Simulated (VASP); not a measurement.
Wanted: the native input for a VASP 6.6.1 run.

```yaml
Task: relaxation of cell and atoms
Functional: PBEsol
Potentials_or_basis: VASP PAW PBE potentials, release 64 (Be)
Cutoff: 600 eV
k_mesh: 24 × 24 × 14
Occupations: fermi-dirac, width 0.1 eV
Spin: no spin polarisation
Target_pressure: 7 GPa
Dipole_correction: no
Further_INCAR_settings: ALGO = Normal; EDIFF = 1e-06; IBRION = 2; EDIFFG = -0.002; NSW = 100; ISIF = 3
```

The structure of Be lies in POSCAR:

```
Be
1.0
    2.2567956629      0.0000000000      0.0000000000
   -1.1283978314      1.9544423752      0.0000000000
    0.0000000000      0.0000000000      3.5543541683
Be
2
Direct
    0.3333333333      0.6666666667      0.2500000000
    0.6666666667      0.3333333333      0.7500000000
```

The input as run:

INCAR

```
SYSTEM = Be
PREC = Accurate ; ENCUT = 600
EDIFF = 1E-6 ; ISMEAR = -1
SIGMA = 0.1 ; LREAL = .False.
LASPH = .True. ; NELM = 60
ALGO = Normal ; ISIF = 3
LWAVE = .False. ; LCHARG = .False.
GGA = PS ; IBRION = 2
NSW = 100 ; EDIFFG = -0.002
PSTRESS = 70.0
```

KPOINTS

```
Automatic mesh
0
Gamma
  24 24 14
  0 0 0
```

Potentials or basis: VASP PAW PBE potentials, release 64 (Be).

Run with:

```sh
$ cat potpaw_PBE.64/Be/POTCAR > POTCAR
$ mpirun -np 1 vasp_std > vasp.out
```

It gave:

```
Relaxed volume                                             : 7.46 Å³/atom
Relaxed cell                                               : a = 2.218 Å, b = 2.218 Å, c = 3.502 Å, α = 90.00°, β = 90.00°, γ = 120.00°
Space group after relaxing (to 0.1 Å)                      : P6_3/mmc (No. 194)
Energy change on relaxing (the run minimises the enthalpy) : +8.3 meV/atom
Ionic steps                                                : 5
Pressure after relaxing                                    : 7.0 GPa
Band gap on the k mesh                                     : zero (bands 2 and 3 overlap by 2.11 eV)
```

Caveat: the cell is relaxed towards a set pressure, so the run minimises the enthalpy, not the energy; the PAW data sets were made with another functional, which shifts forces and pressure a little.

It took 48 s on 1 thread of Intel(R) Xeon(R) 6975P-C (Granite Rapids) (shared host), peak memory 0.16 GiB.
